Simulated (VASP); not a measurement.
# SiS2 (P-3m1) in VASP: a series of runs

The runs below take SiS2 through single point, with PBE, LDA, PBEsol, r2SCAN.

All numbers are computed with VASP 6.6.1; they aren't measurements. Logs are shortened: lines on timing, memory, paths and dates and some standing lists are left out, and cuts for length are marked.

## (1) The cell of the first run

It takes space group P-3m1 (No. 164, trigonal). The conventional cell has a = 3.281 Å, b = 3.281 Å, c = 5.893 Å, α = 90.00°, β = 90.00°, γ = 120.00°. Si (site symmetry -3m) has 6 S at 2.31 Å within 3.0 Å. Within 3.0 Å of S (site symmetry 3m) lie 3 Si at 2.31 Å.

## (2) Single point, PBE

INCAR

```
SYSTEM = SiS2
ALGO = Normal
EDIFF = 1E-6
ENCUT = 500
GGA = PE
GGA_COMPAT = .False.
ISIF = 2
ISMEAR = 0
LASPH = .True.
LCHARG = .True.
LELF = .True.
LREAL = .False.
LVHAR = .True.
LWAVE = .False.
NBANDS = 15
NELM = 120
PREC = Accurate
SIGMA = 0.01
```

KPOINTS

```
k-points
0
Gamma
  6 6 2
  0 0 0
```

POSCAR

```
SiS2
1.0
    3.2811377179      0.0000000000      0.0000000000
   -1.6405688589      2.8415486170      0.0000000000
    0.0000000000      0.0000000000      5.8925371355
Si S
1 2
Direct
    0.0000000000      0.0000000000      0.0000000000
    0.3333333333      0.6666666667      0.2228893843
    0.6666666667      0.3333333333      0.7771106157
```

Potentials or basis: VASP PAW PBE potentials, release 64 (Si, S).

Command:

```
$ cat potpaw_PBE.64/Si/POTCAR potpaw_PBE.64/S/POTCAR > POTCAR
$ mpirun -np 1 vasp_std > vasp.out
```

OUTCAR:

```text
SYSTEM = SiS2
   EDIFF = 1E-6
   ENCUT = 500
   GGA = PE
   ISIF = 2
   ISMEAR = 0
   LASPH = .True.
   LREAL = .False.
   NELM = 120
   PREC = Accurate

 ion  position               nearest neighbor table
   1  0.000  0.000  0.000-   2 2.31   3 2.31   2 2.31   3 2.31   3 2.31   2 2.31
   2  0.333  0.667  0.223-   1 2.31   1 2.31   1 2.31
   3  0.667  0.333  0.777-   1 2.31   1 2.31   1 2.31

  LATTYP: Found a hexagonal cell.
 ALAT       =     3.2811377179
 C/A-ratio  =     1.7958822951

  Lattice vectors:

 A1 = (   3.2811377179,   0.0000000000,   0.0000000000)
 A2 = (  -1.6405688589,   2.8415486170,   0.0000000000)
 A3 = (   0.0000000000,   0.0000000000,   5.8925371355)

Analysis of symmetry for initial positions (statically):
=====================================================================
 Subroutine PRICEL returns:
 Original cell was already a primitive cell.

 Routine SETGRP: Setting up the symmetry group for a
 hexagonal supercell.

 Subroutine GETGRP returns: Found 12 space group operations
 (whereof 12 operations were pure point group operations)
 out of a pool of 24 trial point group operations.

The static configuration has the point symmetry D_3d.

Analysis of symmetry for dynamics (positions and initial velocities):
=====================================================================
 Subroutine PRICEL returns:
 Original cell was already a primitive cell.

 Routine SETGRP: Setting up the symmetry group for a
 hexagonal supercell.

 Subroutine GETGRP returns: Found 12 space group operations
 (whereof 12 operations were pure point group operations)
 out of a pool of 24 trial point group operations.

The dynamic configuration has the point symmetry D_3d.

 Subroutine INISYM returns: Found 12 space group operations
 (whereof 12 operations are pure point group operations),
 and found     1 'primitive' translations

----------------------------------------------------------------------------------------

                                     Primitive cell

  volume of cell :      54.9391

  direct lattice vectors                    reciprocal lattice vectors
     3.281137718  0.000000000  0.000000000     0.304772334  0.175960389  0.000000000
    -1.640568859  2.841548617  0.000000000     0.000000000  0.351920778  0.000000000
     0.000000000  0.000000000  5.892537135     0.000000000  0.000000000  0.169706185

  length of vectors
     3.281137718  3.281137718  5.892537135     0.351920778  0.351920778  0.169706185

  position of ions in fractional coordinates (direct lattice)
     0.000000000  0.000000000  0.000000000
     0.333333333  0.666666667  0.222889384
     0.666666667  0.333333333  0.777110616

  ion indices of the primitive-cell ions
   primitive index   ion index
                 1           1
                 2           2
                 3           3

----------------------------------------------------------------------------------------

 KPOINTS: k-points

Automatic generation of k-mesh.
 Grid dimensions read from file:
 generate k-points for:    6    6    2

 Generating k-lattice:

  Cartesian coordinates                     Fractional coordinates (reciprocal lattice)
     0.050795389  0.029326731  0.000000000     0.166666667 -0.000000000  0.000000000
     0.000000000  0.058653463  0.000000000     0.000000000  0.166666667  0.000000000
     0.000000000  0.000000000  0.084853093     0.000000000  0.000000000  0.500000000

  Length of vectors
     0.058653463  0.058653463  0.084853093

  Shift w.r.t. Gamma in fractional coordinates (k-lattice)
     0.000000000  0.000000000  0.000000000

 Subroutine IBZKPT returns following result:
 ===========================================

 Found     14 irreducible k-points:

 Following reciprocal coordinates:
            Coordinates               Weight
  0.000000  0.000000  0.000000      1.000000
  0.166667  0.000000  0.000000      6.000000
  0.333333  0.000000  0.000000      6.000000
  0.500000  0.000000  0.000000      3.000000
  0.166667  0.166667  0.000000      6.000000
  0.333333  0.166667  0.000000     12.000000
  0.333333  0.333333  0.000000      2.000000
  0.000000  0.000000  0.500000      1.000000
  0.166667  0.000000  0.500000      6.000000
  0.333333  0.000000  0.500000      6.000000
  0.500000  0.000000  0.500000      3.000000
  0.166667  0.166667  0.500000      6.000000
  0.333333  0.166667  0.500000     12.000000
  0.333333  0.333333  0.500000      2.000000
   k-points           NKPTS =     14   k-points in BZ     NKDIM =     14   number of bands    NBANDS=     15
   number of dos      NEDOS =    301   number of ions     NIONS =      3
   total plane-waves  NPLWV =  27648
   dimension x,y,z NGX =    24 NGY =   24 NGZ =   48
   dimension x,y,z NGXF=    48 NGYF=   48 NGZF=   96
   ions per type =               1   2
   NGX,Y,Z   is equivalent  to a cutoff of  12.16, 12.16, 13.54 a.u.
   NGXF,Y,Z  is equivalent  to a cutoff of  24.32, 24.32, 27.08 a.u.
 SYSTEM =  SiS2
   PREC   = accura    normal or accurate (medium, high low for compatibility)
   ISTART =      0    job   : 0-new  1-cont  2-samecut
   ICHARG =      2    charge: 1-file 2-atom 10-const
   ISPIN  =      1    spin polarized calculation?
   LNONCOLLINEAR =      F non collinear calculations
   LSORBIT =      F    spin-orbit coupling
   LASPH  =      T    aspherical Exc in radial PAW
   ENCUT  =  500.0 eV  36.75 Ry    6.06 a.u.   5.98  5.98 10.74*2*pi/ulx,y,z
   NELM   =    120;   NELMIN=  2; NELMDL= -5     # of ELM steps
   EDIFF  = 0.1E-05   stopping-criterion for ELM
   LREAL  =      F    real-space projection
   EDIFFG = 0.1E-04   stopping-criterion for IOM
   NSW    =      0    number of steps for IOM
   IBRION =     -1    ionic relax: 0-MD 1-quasi-New 2-CG
   NFREE  =      0    steps in history (QN), initial steepest desc. (CG)
   ISIF   =      2    stress and relaxation
   ISYM   =      2    0-nonsym 1-usesym 2-fastsym
   POTIM  = 0.5000    time-step for ionic-motion
   TEBEG  =    0.0;   TEEND  =   0.0 temperature during run
   PSTRESS=    0.0 pullay stress
   NELECT =      16.0000    total number of electrons
   NUPDOWN=      -1.0000    fix difference up-down
   EMIN   =  10.00;   EMAX   =-10.00  energy-range for DOS
   EFERMI =   0.00;   METHOD = LEGACY
   ISMEAR =     0;   SIGMA  =   0.01  broadening in eV -4-tet -1-fermi 0-gaus
   EFERMI_NEDOS =   21; number of points for ismear=-14 and -15
   IALGO  =     38    algorithm
   IMIX   =      4    mixing-type and parameters
     AMIX     =   0.40;   BMIX     =  1.00
     AMIX_MAG =   1.60;   BMIX_MAG =  1.00
  volume/ion in A,a.u.               =      18.31       123.58
  Fermi-wavevector in a.u.,A,eV,Ry     =   1.085144  2.050626 16.021382  1.177538
  Thomas-Fermi vector in A             =   2.221251
   LORBIT       =      0    0 simple, 1 ext, 2 COOP (PROOUT), +10 PAW based schemes
   GGA     = PE    functional components
   LHFCALC =     F    Hartree Fock is set to
   AEXX    =    0.0000 exact exchange contribution
   IVDW    =     0    specifies the selected vdW correction
   LEPSILON=     F    determine dielectric tensor
   LRPA    =     F    only Hartree local field effects (RPA)
 non-spin polarized calculation
 Gauss-broadening in eV      SIGMA  =   0.01
  energy-cutoff  :      500.00
  volume of cell :       54.94
 maximum number of plane-waves:      1404
 NGX is ok and might be reduce to    24
   NGX = 11   NGY = 11   NGZ = 21

 number of electron      15.9999996 magnetization

 Free energy of the ion-electron system (eV)
  ---------------------------------------------------
  ext. energy  EPLUGINS =         0.00000000
  ---------------------------------------------------
  free energy    TOTEN  =       -15.27498187 eV

  energy without entropy =      -15.27498187  energy(sigma->0) =      -15.27498187

 E-fermi :   5.0473     XC(G=0):  -9.7448

 val. band max:        4.9736937210   @ k =   0.1667   0.0000   0.0000
 cond. band min:       6.3745339717   @ k =   0.5000   0.0000   0.0000
 fundamental gap:      1.4008402506
 Fermi energy:         5.0473174832

 k-point     1 :       0.0000    0.0000    0.0000
  band No.  band energies     occupation
      1     -10.4327      2.00000
      2      -7.6203      2.00000
      3      -1.0447      2.00000
      4       4.4665      2.00000
      5       4.4665      2.00000
      6       4.5748      2.00000
      7       4.5748      2.00000
      8       4.8183      2.00000
      9       8.8114      0.00000
     10       9.5360      0.00000
     11      10.2744      0.00000
     12      10.2744      0.00000
     13      12.2755      0.00000
     14      13.4273      0.00000
     15      13.4273      0.00000

 k-point     2 :       0.1667    0.0000    0.0000
  band No.  band energies     occupation
      1     -10.0178      2.00000
      2      -7.3454      2.00000
      3      -0.8095      2.00000
      4       1.8132      2.00000
      5       3.2842      2.00000
      6       3.3655      2.00000
      7       4.7850      2.00000
      8       4.9737      2.00000
      9       8.7189      0.00000
     10      10.5152      0.00000
     11      10.9699      0.00000
     12      11.5361      0.00000
     13      12.3683      0.00000
     14      13.3779      0.00000
     15      14.3004      0.00000
[... 185 lines left out ...]
      3      -2.6268      2.00000
      4      -0.5771      2.00000
      5       0.7674      2.00000
      6       1.9912      2.00000
      7       3.7686      2.00000
      8       4.3103      2.00000
      9       8.0268      0.00000
     10      10.5158      0.00000
     11      11.3434      0.00000
     12      11.6886      0.00000
     13      12.1513      0.00000
     14      14.4057      0.00000
     15      15.5957      0.00000

 k-point    14 :       0.3333    0.3333    0.5000
  band No.  band energies     occupation
      1      -6.8767      2.00000
      2      -6.8767      2.00000
      3      -3.1889      2.00000
      4      -0.0826      2.00000
      5      -0.0826      2.00000
      6       0.4613      2.00000
      7       4.2164      2.00000
      8       4.2164      2.00000
      9       8.6401      0.00000
     10      10.8824      0.00000
     11      10.8824      0.00000
     12      12.2338      0.00000
     13      14.4503      0.00000
     14      14.6815      0.00000
     15      14.6815      0.00000

------------------------ aborting loop because EDIFF is reached ----------------------------------------

  FORCE on cell =-STRESS in cart. coord.  units (eV):
  Direction    XX          YY          ZZ          XY          YZ          ZX
  --------------------------------------------------------------------------------------
  -------------------------------------------------------------------------------------
  Total        0.7375918      0.7375918      0.9081049      0.0000000      0.0000000     -0.0000000
  in kB       21.5102156     21.5102156     26.4828498      0.0000000      0.0000000     -0.0000000
  external PRESSURE =      23.1677603 kB  Pullay stress =       0.0000000 kB

 VOLUME and BASIS-vectors are now :
 -----------------------------------------------------------------------------
  energy-cutoff  :      500.00
  volume of cell :       54.94
      direct lattice vectors                 reciprocal lattice vectors
     3.281137718  0.000000000  0.000000000     0.304772334  0.175960389  0.000000000
    -1.640568859  2.841548617  0.000000000     0.000000000  0.351920778  0.000000000
     0.000000000  0.000000000  5.892537135     0.000000000  0.000000000  0.169706185

 POSITION                                       TOTAL-FORCE (eV/Angst)
 -----------------------------------------------------------------------------------
      0.00000      0.00000      0.00000        -0.000000      0.000000      0.000000
     -0.00000      1.89437      1.31338        -0.000000     -0.000000      0.109482
      1.64057      0.94718      4.57915         0.000000      0.000000     -0.109482
 -----------------------------------------------------------------------------------
    total drift:                               -0.000000      0.000000     -0.000000

  FREE ENERGIE OF THE ION-ELECTRON SYSTEM (eV)
  ---------------------------------------------------
  free  energy   TOTEN  =       -15.2749818711 eV

  energy  without entropy=      -15.2749818711  energy(sigma->0) =      -15.27498187
```

Run time: 18 s. Hardware: 1 thread of Intel Xeon 8259CL, shared host; peak memory 0.16 GiB.

What came out:

* Free energy: -15.2750 eV
* Pressure: 2.3 GPa
* Largest force: 0.109 eV/Å
* Band gap on the k mesh: 1.40 eV (least direct gap 1.96 eV)

Forces in eV/Å, atoms in the order of the input:
```
Si   0.000  0.000  0.000
S    0.000  0.000  0.109
S    0.000  0.000 -0.109
```

Caveat: the k points lie up to 0.53 Å⁻¹ apart; this functional lacks dispersion, which binds the layers, so the pressure and a relaxed spacing across them are unreliable. A k mesh can miss the band edges.

## (3) Single point, LDA

INCAR

```
PREC = Accurate ; ENCUT = 500
EDIFF = 1E-6 ; ISMEAR = 0
SIGMA = 0.01 ; LREAL = F
LASPH = T ; NELM = 120
ALGO = Normal ; ISIF = 2
LWAVE = F ; LCHARG = F
NBANDS = 15 ; GGA_COMPAT = F
```

KPOINTS

```
regular mesh
0
Gamma
  6 6 2
```

POSCAR is that of step 2.

Potentials or basis: VASP PAW LDA potentials, release 64 (Si, S).

Command:

```
$ cat potpaw_LDA.64/Si/POTCAR potpaw_LDA.64/S/POTCAR > POTCAR
$ mpirun -np 1 vasp_std > vasp.out
```

Wall time 14 s (1 thread of Intel Xeon 8259CL, shared host); peak memory 0.14 GiB.

Results (log left out):

```
Free energy            : -17.2299 eV
Pressure               : -2.3 GPa
Largest force          : 0.092 eV/Å
Band gap on the k mesh : 1.26 eV (least direct gap 1.83 eV)
```

Forces on the atoms (eV/Å):
```
Si   0.000  0.000  0.000
S    0.000  0.000 -0.092
S    0.000  0.000  0.092
```

Stress tensor (GPa, compression positive):
```
-2.71  0.00  0.00
 0.00 -2.71  0.00
 0.00  0.00 -1.62
```

Levels at points of the mesh, in eV from the valence-band top:
```csv
k point,band 6,band 7,band 8,band 9,band 10,band 11
"(0.00, 0.00, 0.00)",-0.41,-0.41,-0.15,3.64,4.42,5.21
"(0.50, 0.00, 0.00)",-2.99,-1.28,-0.57,1.26,4.85,5.47
"(0.00, 0.00, 0.50)",-0.47,-0.43,-0.43,4.16,4.46,5.06
"(0.50, 0.00, 0.50)",-2.24,-1.12,-0.72,1.36,5.05,5.06
```

Caveat: the k points lie up to 0.53 Å⁻¹ apart.

## (4) Single point, PBEsol

INCAR

```
SYSTEM = SiS2
  ALGO = Normal
  EDIFF = 1E-6
  ENCUT = 500
  GGA = PS
  GGA_COMPAT = .FALSE.
  ISIF = 2
  ISMEAR = 0
  LASPH = .TRUE.
  LCHARG = .FALSE.
  LREAL = .FALSE.
  LWAVE = .FALSE.
  NBANDS = 15
  NELM = 120
  PREC = Accurate
  SIGMA = 0.01
```

KPOINTS

```
k-points
0
G
  6 6 2
  0 0 0
```

POSCAR is that of step 3.

Potentials or basis: VASP PAW PBE potentials, release 64 (Si, S).

Command:

```
$ cat potpaw_PBE.64/Si/POTCAR potpaw_PBE.64/S/POTCAR > POTCAR
$ mpirun -np 1 vasp_std > vasp.out
```

Run time: 18 s. Hardware: 1 thread of Intel Xeon 8259CL, shared host; peak memory 0.16 GiB.

Results (log left out):

| Quantity | Value |
| --- | --- |
| Free energy | -16.4250 eV |
| Pressure | -0.3 GPa |
| Largest force | 0.033 eV/Å |
| Band gap on the k mesh | 1.31 eV (least direct gap 1.88 eV) |

Forces on the atoms (eV/Å):
```
Si   0.000  0.000  0.000
S    0.000  0.000  0.033
S    0.000  0.000 -0.033
```

Stress tensor (GPa, compression positive):
```
-0.73  0.00  0.00
 0.00 -0.73  0.00
 0.00  0.00  0.56
```

Levels at points of the mesh, in eV from the valence-band top:
```
           k point  band 4  band 5  band 6  band 7  band 8  band 9  band 10  band 11  band 12  band 13
(0.00, 0.00, 0.00)   -0.52   -0.52   -0.40   -0.40   -0.15    3.76     4.45     5.26     5.26     7.17
(0.50, 0.00, 0.00)   -5.76   -3.10   -3.00   -1.29   -0.57    1.31     4.91     5.49     6.71     8.09
(0.00, 0.00, 0.50)   -2.05   -0.47   -0.47   -0.42   -0.42    4.24     4.49     5.10     5.10     8.21
(0.50, 0.00, 0.50)   -6.01   -3.04   -2.27   -1.13   -0.73    1.42     5.07     5.12     5.64     7.31
```

Caveat: the k points lie up to 0.53 Å⁻¹ apart; the PAW data sets were made with another functional, which shifts forces and pressure a little; this functional lacks dispersion, which binds the layers, so the pressure and a relaxed spacing across them are unreliable. A k mesh can miss the band edges.

## (5) Single point, r2SCAN

POSCAR is that of step 4.

INCAR.step1

```
SYSTEM = SiS2
ALGO = Normal
EDIFF = 1E-5
ENCUT = 550
GGA = PE
GGA_COMPAT = .False.
ISMEAR = 0
LASPH = .True.
LCHARG = .False.
LREAL = .False.
LWAVE = .True.
NBANDS = 15
NELM = 120
PREC = Accurate
SIGMA = 0.01
```

INCAR.step2

```
SYSTEM = SiS2
ALGO = Normal
EDIFF = 1E-6
ENCUT = 550
GGA_COMPAT = .False.
ISIF = 2
ISMEAR = 0
ISTART = 1
LASPH = .True.
LCHARG = .False.
LMIXTAU = .True.
LREAL = .False.
LWAVE = .False.
METAGGA = R2SCAN
NBANDS = 15
NELM = 120
PREC = Accurate
SIGMA = 0.01
```

KPOINTS

```
k-points
0
Gamma
  6 6 2
  0 0 0
```

Command:

```
$ cat potpaw_PBE.64/Si/POTCAR potpaw_PBE.64/S/POTCAR > POTCAR
$ cp INCAR.step1 INCAR
$ mpirun -np 1 vasp_std > vasp.out
$ cp INCAR.step2 INCAR
$ mpirun -np 1 vasp_std > vasp.out
```

It took 2.5 min on 1 thread of Intel Xeon 8259CL, shared host; peak memory 0.19 GiB.

It converged, with:

```
Free energy            : -26.6577 eV
Pressure               : 0.6 GPa
Largest force          : 0.092 eV/Å
Band gap on the k mesh : 1.75 eV (least direct gap 2.34 eV)
```

Forces in eV/Å, atoms in the order of the input:
```
Si   0.000  0.000  0.000
S    0.000  0.000 -0.092
S    0.000  0.000  0.092
```

Stress tensor (GPa, compression positive):
```
0.71 0.00 0.00
0.00 0.71 0.00
0.00 0.00 0.35
```

Levels at points of the mesh, in eV from the valence-band top:
```
           k point  band 6  band 7  band 8  band 9  band 10  band 11
(0.00, 0.00, 0.00)   -0.41   -0.41   -0.15    4.47     5.13     5.73
(0.50, 0.00, 0.00)   -3.05   -1.26   -0.58    1.75     5.53     6.07
(0.00, 0.00, 0.50)   -0.49   -0.43   -0.43    4.91     5.18     5.57
(0.50, 0.00, 0.50)   -2.30   -1.13   -0.74    1.86     5.67     5.68
```

Caveat: the k points lie up to 0.53 Å⁻¹ apart; the PAW data sets were made with another functional, which shifts forces and pressure a little.

## (6) The runs side by side

```csv
level,potentials or basis,cutoff (eV),gap on the mesh (eV),pressure (GPa),largest force (eV/Å)
PBE,"VASP PAW PBE potentials, release 64 (Si, S)",500,1.40,2.3,0.11
LDA,"VASP PAW LDA potentials, release 64 (Si, S)",500,1.26,-2.3,0.09
PBEsol,"VASP PAW PBE potentials, release 64 (Si, S)",500,1.31,-0.3,0.03
r2SCAN,"VASP PAW PBE potentials, release 64 (Si, S)",550,1.75,0.6,0.09
```

Alike in all rows: task single point; no spin polarisation; cell as given; k mesh 6 × 6 × 2; smearing gaussian 0.01 eV.

Caveats: all runs use coarse meshes; this functional lacks dispersion, which binds the layers, so the pressure and a relaxed spacing across them are unreliable (at least some runs); the PAW data sets were made with another functional, which shifts forces and pressure a little (at least some runs).

Total energies depend on the potentials used, so only differences within one code and one set of settings carry meaning.
